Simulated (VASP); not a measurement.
IrO2, 6 atoms in the cell. The cell holds a slab with vacuum, 6 atoms: a = 2.970 Å, b = 2.970 Å, c = 22.291 Å, α = 90.00°, β = 90.00°, γ = 120.00°.  This cell differs from its parent crystal: layers slid over each other.

```yaml
Program: VASP 6.6.1
Task: single point
Functional: PBE
Dispersion: D3(BJ)
Potentials_or_basis: VASP PAW PBE potentials, release 64 (Ir_sv_GW, O)
Cutoff: 520 eV
k_mesh: 12 × 12 × 1
Occupations: gaussian, width 0.1 eV
Spin: no spin polarisation
Dipole_correction: yes
Further_INCAR_settings: ALGO = Normal; EDIFF = 1e-06; NBANDS = 38; NELMDL = -8
```

Potentials or basis: VASP PAW PBE potentials, release 64 (Ir_sv_GW, O).

The run is started by

```sh
$ cat potpaw_PBE.64/Ir_sv_GW/POTCAR potpaw_PBE.64/O/POTCAR > POTCAR
$ mpirun -np 1 vasp_std > vasp.out
```

Hardware: 1 thread of AMD EPYC 7R43 64-Core Processor (Zen 3) (shared host).

Question: Estimate the wall time of this run.

Answer: Wall time 8.1 min on 1 thread of AMD EPYC 7R43 64-Core Processor (Zen 3) (shared host), peak memory 0.4 GiB. Counts: scf iterations 27, k points 43.
